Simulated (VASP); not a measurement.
# CeFeGeH (P4/nmm) in VASP: single point with PBE

Aim: the single point of CeFeGeH with PBE.

Everything below comes from runs of VASP 6.6.1. Logs are shortened: lines on timing, memory, paths and dates and some standing lists are left out, and cuts for length are marked.

## 1. The cell of the first run

Symmetry: P4/nmm, No. 129, tetragonal system. The conventional cell has a = 4.076 Å, b = 4.076 Å, c = 7.804 Å, α = 90.00°, β = 90.00°, γ = 90.00°. Ce (site symmetry 4mm) has 4 H at 2.44 Å and 4 Ge at 3.16 Å and 4 Fe at 3.28 Å within 3.3 Å. Within 3.4 Å of H (site symmetry -4m2) lie 4 Ce at 2.44 Å and 4 H at 2.88 Å and 4 Ge at 3.32 Å. Within 3.4 Å of Ge (site symmetry 4mm) lie 4 Fe at 2.41 Å and 4 Ce at 3.16 Å and 4 H at 3.32 Å. Within 3.3 Å of Fe (site symmetry -4m2) lie 4 Ge at 2.41 Å and 4 Fe at 2.88 Å and 4 Ce at 3.28 Å.

## 2. Single point, PBE, collinear spin, antiferromagnetic start

The input, INCAR:

```
SYSTEM = CeFeGeH
  PREC = Accurate
  ENCUT = 520
  EDIFF = 1E-6
  ISMEAR = -1
  SIGMA = 0.1
  LREAL = .False.
  LASPH = .True.
  NELM = 150
  ALGO = Normal
  ISIF = 2
  LWAVE = .False.
  LCHARG = .False.
  ISPIN = 2
  MAGMOM = 1 -1 0 0 0 0 4 -4
  LORBIT = 11
  LMAXMIX = 6
  GGA = PE
  NBANDS = 49
  NELECT = 71.0
```

The input, KPOINTS:

```
Automatic mesh
0
Gamma
  6 6 3
  0 0 0
```

The input, POSCAR:

```
CeFeGeH
1.0
    4.0760061100      0.0000000000      0.0000000000
    0.0000000000      4.0760061100      0.0000000000
    0.0000000000      0.0000000000      7.8039379800
Ce H Ge Fe
2 2 2 2
Direct
    0.2500000000      0.2500000000      0.6709000000
    0.7500000000      0.7500000000      0.3291000000
    0.2500000000      0.7500000000      0.5000000000
    0.7500000000      0.2500000000      0.5000000000
    0.2500000000      0.2500000000      0.1643000000
    0.7500000000      0.7500000000      0.8357000000
    0.7500000000      0.2500000000      0.0000000000
    0.2500000000      0.7500000000      0.0000000000
```

Potentials or basis: VASP PAW PBE potentials, release 64 (Ce, H, Ge_d, Fe).

Command:

```console
$ cat potpaw_PBE.64/Ce/POTCAR potpaw_PBE.64/H/POTCAR potpaw_PBE.64/Ge_d/POTCAR potpaw_PBE.64/Fe/POTCAR > POTCAR
$ mpirun -np 1 vasp_std > vasp.out
```

OUTCAR:

```text
SYSTEM = CeFeGeH
   PREC = Accurate
   ENCUT = 520
   EDIFF = 1E-6
   ISMEAR = -1
   LREAL = .False.
   LASPH = .True.
   NELM = 150
   ISIF = 2
   ISPIN = 2
   LORBIT = 11
   GGA = PE
   NELECT = 71.0

 ion  position               nearest neighbor table
   1  0.250  0.250  0.671-
   2  0.750  0.750  0.329-
   3  0.250  0.750  0.500-
   4  0.750  0.250  0.500-
   5  0.250  0.250  0.164-   7 2.41   8 2.41   8 2.41   7 2.41
   6  0.750  0.750  0.836-   7 2.41   8 2.41   7 2.41   8 2.41
   7  0.750  0.250  0.000-   5 2.41   6 2.41   6 2.41   5 2.41   8 2.88   8 2.88   8 2.88   8 2.88

   8  0.250  0.750  0.000-   5 2.41   6 2.41   5 2.41   6 2.41   7 2.88   7 2.88   7 2.88   7 2.88

  LATTYP: Found a simple tetragonal cell.
 ALAT       =     4.0760061100
 C/A-ratio  =     1.9146040927

  Lattice vectors:

 A1 = (   4.0760061100,   0.0000000000,   0.0000000000)
 A2 = (   0.0000000000,   4.0760061100,   0.0000000000)
 A3 = (   0.0000000000,   0.0000000000,   7.8039379800)

Analysis of symmetry for initial positions (statically):
=====================================================================
 Subroutine PRICEL returns:
 Original cell was already a primitive cell.

 Routine SETGRP: Setting up the symmetry group for a
 simple tetragonal supercell.

 Subroutine GETGRP returns: Found 16 space group operations
 (whereof  4 operations were pure point group operations)
 out of a pool of 16 trial point group operations.

The static configuration has the point symmetry C_2h.
 The point group associated with its full space group is D_4h.

Analysis of symmetry for dynamics (positions and initial velocities):
=====================================================================
 Subroutine PRICEL returns:
 Original cell was already a primitive cell.

 Routine SETGRP: Setting up the symmetry group for a
 simple tetragonal supercell.

 Subroutine GETGRP returns: Found 16 space group operations
 (whereof  4 operations were pure point group operations)
 out of a pool of 16 trial point group operations.
[... 163 lines left out ...]
 maximum number of plane-waves:      3517
   NGX = 15   NGY = 15   NGZ = 29

 number of electron      70.9999954 magnetization       0.0000000

 number of electron      70.9999954 magnetization      -0.0000000

 Free energy of the ion-electron system (eV)
  ---------------------------------------------------
  ext. energy  EPLUGINS =         0.00000000
  ---------------------------------------------------
  free energy    TOTEN  =       -41.71569750 eV

  energy without entropy =      -41.22063284  energy(sigma->0) =      -41.46816517

 E-fermi :   6.7200     XC(G=0): -11.2273

 val. band max:        6.7085933521   @ k =  -0.1667   0.3333   0.3333
 cond. band min:       6.7221503278   @ k =   0.0000   0.1667   0.3333
 fundamental gap:      0.0135569757
 Fermi energy:         6.7199850714

 spin component 1

 k-point     1 :       0.0000    0.0000    0.0000
  band No.  band energies     occupation
      1     -28.0910      1.00000
      2     -27.8445      1.00000
      3     -17.3062      1.00000
      4     -17.3059      1.00000
      5     -17.3011      1.00000
      6     -17.3000      1.00000
[... 1189 lines left out ...]
     46       7.3854      0.00129
     47       7.4303      0.00082

 [... further k-points ...]

 spin component 2

 k-point     1 :       0.0000    0.0000    0.0000
  band No.  band energies     occupation
      1     -28.0910      1.00000
      2     -27.8445      1.00000
      3     -17.3062      1.00000
      4     -17.3059      1.00000
      5     -17.3011      1.00000
      6     -17.3000      1.00000
[... 1189 lines left out ...]
     46       7.3854      0.00129
     47       7.4303      0.00082

 [... further k-points ...]

 [bands above 47 left out]

------------------------ aborting loop because EDIFF is reached ----------------------------------------

  FORCE on cell =-STRESS in cart. coord.  units (eV):
  Direction    XX          YY          ZZ          XY          YZ          ZX
  --------------------------------------------------------------------------------------
  -------------------------------------------------------------------------------------
  Total        5.5522769      5.3696200      3.4515515      0.0000000      0.0000000      0.0000000
  in kB       68.6117095     66.3545441     42.6522046      0.0000000      0.0000000      0.0000000
  external PRESSURE =      59.2061527 kB  Pullay stress =       0.0000000 kB

 VOLUME and BASIS-vectors are now :
 -----------------------------------------------------------------------------
  energy-cutoff  :      520.00
  volume of cell :      129.65
      direct lattice vectors                 reciprocal lattice vectors
     4.076006110  0.000000000  0.000000000     0.245338199  0.000000000  0.000000000
     0.000000000  4.076006110  0.000000000     0.000000000  0.245338199  0.000000000
     0.000000000  0.000000000  7.803937980     0.000000000  0.000000000  0.128140434

 POSITION                                       TOTAL-FORCE (eV/Angst)
 -----------------------------------------------------------------------------------
      1.01900      1.01900      5.23566         0.000000      0.000000      0.610280
      3.05700      3.05700      2.56828         0.000000      0.000000     -0.610280
      1.01900      3.05700      3.90197         0.000000     -0.000000      0.002712
      3.05700      1.01900      3.90197         0.000000     -0.000000     -0.002712
      1.01900      1.01900      1.28219         0.000000     -0.000000     -0.026205
      3.05700      3.05700      6.52175        -0.000000     -0.000000      0.026205
      3.05700      1.01900      0.00000         0.000000     -0.000000      0.055598
      1.01900      3.05700      0.00000         0.000000     -0.000000     -0.055598
 -----------------------------------------------------------------------------------
    total drift:                                0.000000      0.000000     -0.000000

  FREE ENERGIE OF THE ION-ELECTRON SYSTEM (eV)
  ---------------------------------------------------
  free  energy   TOTEN  =       -41.7156975003 eV

  energy  without entropy=      -41.2206328388  energy(sigma->0) =      -41.46816517

 total charge

# of ion       s       p       d       f       tot
--------------------------------------------------
    1        2.035   5.722   0.851   1.065   9.672
    2        2.035   5.722   0.851   1.065   9.672
    3        0.538   0.006   0.000   0.000   0.544
    4        0.538   0.006   0.000   0.000   0.544
    5        1.131   1.349  10.057   0.000  12.537
    6        1.131   1.349  10.057   0.000  12.537
    7        0.406   0.475   6.410   0.000   7.291
    8        0.406   0.475   6.410   0.000   7.291
--------------------------------------------------
tot          8.220  15.104  34.635   2.129  60.088

 magnetization (x)

# of ion       s       p       d       f       tot
--------------------------------------------------
    1       -0.001  -0.002   0.017   0.475   0.489
    2        0.001   0.002  -0.017  -0.475  -0.489
    3        0.000  -0.000   0.000   0.000   0.000
    4       -0.000   0.000   0.000   0.000  -0.000
    5        0.001   0.004  -0.001   0.000   0.004
    6       -0.001  -0.004   0.001   0.000  -0.004
    7        0.012   0.024   1.016   0.000   1.052
    8       -0.012  -0.024  -1.016   0.000  -1.052
--------------------------------------------------
tot          0.000   0.000   0.000  -0.000  -0.000
```

stdout:

```text
POSCAR found type information on POSCAR CeH GeFe
 POSCAR found :  4 types and       8 ions
 scaLAPACK will be used
 LDA part: xc-table for (Slater+PW92), standard interpolation
 POSCAR, INCAR and KPOINTS ok, starting setup
 FFT: planning ... GRIDC
 FFT: planning ... GRID_SOFT
 FFT: planning ... GRID
 WAVECAR not read
 entering main loop
 the old and the new charge density differ
 old charge density:    70.00000 new   71.00000
    0.319E+01
```

Run time: 13 min. Hardware: 1 thread of Intel Xeon Platinum 8488C (Sapphire Rapids), shared host; peak memory 0.5 GiB.

What came out:

| Property | Result |
| --- | --- |
| Free energy | -41.7157 eV |
| Largest force | 0.610 eV/Å |
| Net moment | 0.00 μB per cell |
| Site moments | Ce +0.49, -0.49; H +0.00, -0.00; Ge +0.00, -0.00; Fe +1.05, -1.05 μB |
| Valence electrons inside the program's atomic spheres | Ce 9.67; H 0.54; Ge 12.54; Fe 7.29 |

Forces on the atoms (eV/Å):
```
Ce   0.000  0.000  0.610
Ce   0.000  0.000 -0.610
H    0.000  0.000  0.003
H    0.000  0.000 -0.003
Ge   0.000  0.000 -0.026
Ge   0.000  0.000  0.026
Fe   0.000  0.000  0.056
Fe   0.000  0.000 -0.056
```

Levels at points of the mesh, in eV from the Fermi level:
Spin up:
| k point | band 34 | band 35 | band 36 | band 37 | band 38 | band 39 |
| --- | --- | --- | --- | --- | --- | --- |
| (0.00, 0.00, 0.00) | -0.23 | -0.02 | 0.05 | 0.13 | 0.21 | 0.29 |
| (0.50, 0.00, 0.00) | -0.39 | 0.02 | 0.02 | 0.16 | 0.28 | 0.29 |
| (0.00, 0.50, 0.00) | -0.40 | -0.08 | 0.05 | 0.20 | 0.25 | 0.28 |
| (0.50, 0.50, 0.00) | -0.29 | -0.29 | -0.27 | 0.23 | 0.25 | 0.30 |
Spin down:
```csv
k point,band 32,band 33,band 34,band 35,band 36,band 37,band 38,band 39,band 40,band 41
"(0.00, 0.00, 0.00)",-0.34,-0.33,-0.23,-0.02,0.05,0.13,0.21,0.29,0.33,0.38
"(0.50, 0.00, 0.00)",-1.09,-0.84,-0.39,0.02,0.02,0.16,0.28,0.29,0.38,0.42
"(0.00, 0.50, 0.00)",-1.10,-0.82,-0.40,-0.08,0.05,0.20,0.25,0.28,0.42,0.46
"(0.50, 0.50, 0.00)",-1.25,-0.86,-0.29,-0.29,-0.27,0.23,0.25,0.30,0.35,0.40
```

Caveat: the cell carries a net charge on a neutralising background, which shifts energy and pressure; the cell is charged against a uniform background, so pressure and absolute levels hang on convention; the magnetic or orbital state may not be the lowest; the antiferromagnetic order is the one typed at the start, and another may lie lower; spin-orbit coupling is left out, which moves the levels of the heavy elements; semilocal functionals describe open f shells poorly, which spoils levels, moments and volumes. The state reached can hang on the start; a lower one may exist.
